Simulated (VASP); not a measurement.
Write the native input for VASP 6.6.1 that does the following.

```
Task                   : single point
Functional             : BLYP
Potentials or basis    : VASP PAW PBE potentials, release 64 (V_sv)
Cutoff                 : 520 eV
k mesh                 : 15 × 15 × 4
Occupations            : fermi-dirac, width 0.1 eV
Spin                   : no spin polarisation
Dipole correction      : no
Further INCAR settings : ALGO = Normal; EDIFF = 1e-06; NBANDS = 34
```

The structure of V lies in POSCAR:

```
V
1.0
    2.7320096714      0.0000000000      0.0000000000
   -1.3660048357      2.3659897788      0.0000000000
    0.0000000000      0.0000000000      9.8966687554
V
4
Direct
    0.0000000000      1.0000000000      0.0000000000
    0.0000000000      1.0000000000      0.5000000000
    0.3333333333      0.6666666667      0.2500000000
    0.6666666667      0.3333333333      0.7500000000
```

This isn't the form of V at room conditions, which is bcc.

The input as run:

INCAR

```
AGGAC = 1.0
AGGAX = 1.0
ALDAC = 0.0
ALDAX = 1.0
ALGO = Normal
EDIFF = 1E-6
ENCUT = 520
GGA = B5
ISIF = 2
ISMEAR = -1
LASPH = True
LCHARG = False
LREAL = False
LWAVE = False
NBANDS = 34
NELM = 60
PREC = Accurate
SIGMA = 0.1
```

KPOINTS

```
k-points
0
Gamma
  15 15 4
```

Potentials or basis: VASP PAW PBE potentials, release 64 (V_sv).

Run with:

```sh
$ cat potpaw_PBE.64/V_sv/POTCAR > POTCAR
$ mpirun -np 1 vasp_std > vasp.out
```

It gave:

```
Pressure               : -14.1 GPa
Band gap on the k mesh : zero (bands 26 and 27 overlap by 0.89 eV)
```

Caveat: the cell stands under tension; the PAW data sets were made with another functional, which shifts forces and pressure a little.

It took 3.4 min on 1 thread of Intel(R) Xeon(R) Platinum 8488C (Sapphire Rapids) (shared host), peak memory 0.25 GiB.
